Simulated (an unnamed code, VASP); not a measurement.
**Zr2SbH in VASP and in the unnamed code**

The input INCAR:

```
ALGO = Normal
EDIFF = 1E-6
ENCUT = 520
GGA = PE
ISIF = 2
ISMEAR = 0
ISPIN = 2
LASPH = True
LCHARG = False
LMAXMIX = 4
LORBIT = 11
LREAL = False
LWAVE = False
MAGMOM = 1 1 0 0
NBANDS = 27
NELM = 150
PREC = Accurate
SIGMA = 0.1
```

File KPOINTS:

```
k-points
0
Gamma
  6 6 2
```

File POSCAR:

```
Zr2SbH
1.0
    3.2577270906      0.0000000000      0.0000000000
   -1.6288635453      2.8212744190      0.0000000000
    0.0000000000      0.0000000000      7.7071317850
Zr Sb H
2 1 1
Direct
    0.0000000000      0.0000000000      0.8082487001
    0.0000000000      0.0000000000      0.1917512999
    0.6666666667      0.3333333333      0.5000000000
    0.3333333333      0.6666666667      0.0000000000
```

Input for the unnamed code:

```yaml
crystal:
  lattice:
    - [3.2577270906, 0.0, 0.0]
    - [-1.6288635453, 2.821274419, 0.0]
    - [0.0, 0.0, 7.707131785]
  atoms:
    - { symbol: Zr, position: [0.0, 0.0, 0.8082487001], spin: 1.0 }
    - { symbol: Zr, position: [0.0, 0.0, 0.1917512999], spin: 1.0 }
    - { symbol: Sb, position: [0.6666666667, 0.3333333333, 0.5] }
    - { symbol: H, position: [0.3333333333, 0.6666666667, 0.0] }
basis:
  ecutwfc: 420
kpoints:
  mp_grid: { grid: [6, 6, 2] }
hamiltonian:
  xc: pbe
scf:
  occupations: { method: gaussian, width: 0.1 }
  lower_state_search: "off"
output:
  forces: true
  stress: true
  eigenvalues: true
  populations: true
magnetization:
  spin_polarized: true
```

Alike in both runs: task single point; functional PBE; k mesh 6 × 6 × 2; occupations gaussian, width 0.1 eV; collinear spin.

|  | VASP | unnamed code |
| --- | --- | --- |
| version | VASP 6.6.1 | unnamed code |
| potentials or method | VASP PAW PBE potentials, release 64 (Zr_sv, Sb, H) | scalar-relativistic, plane waves, PAW |
| plane-wave cutoff (eV) | 520 | 420 |
| valence electrons in the cell | 30 | 40 |

VASP gave:

| Quantity | Value |
| --- | --- |
| gap on the k mesh at the Fermi level (eV) | none |
| pressure (GPa) | -0.1 |
| traceless stress, the component that is largest in VASP (GPa) | 0.08 |
| rms of the force components (eV/Å) | 0.069 |
| net moment per atom (μB) | 0.00 |

Q: What did the unnamed code give for the same quantities?

A: gap on the k mesh at the Fermi level (eV): none; pressure (GPa): -0.1; traceless stress, the component that is largest in VASP (GPa): 0.07; rms of the force components (eV/Å): 0.069; net moment per atom (μB): 0.00.

Atom by atom the forces differ by 0.001 eV/Å (rms over components). A gap of «none» marks a metal or a gap that the smearing closes. VASP's potentials hold 30 valence electrons a cell and the unnamed code's 40, so a difference there can come from the potentials and not from the codes. The unnamed code's warnings: seeded moment not kept.

The k mesh is coarse, so the values compare programs but aren't converged. Neither program's run includes spin-orbit coupling.

Run times:

|  | VASP | unnamed code |
| --- | --- | --- |
| wall time | not given | 8.1 s |
| run on | 1 core | 1 thread |
| processor | AMD EPYC 9R45 (Zen 5) | Arm Neoverse V2 |
| launch command | `mpirun -np 1 vasp_std > vasp.out` | `dft run input.yaml --threads 1 --pin off --max-ram 2048MiB --backend cpu --events-out ev --progress --plain --runs-dir out` |

Each time is that of a single run on a host shared with other jobs, which can slow it. A time includes anything else that the run computed. The unnamed code was a development build.
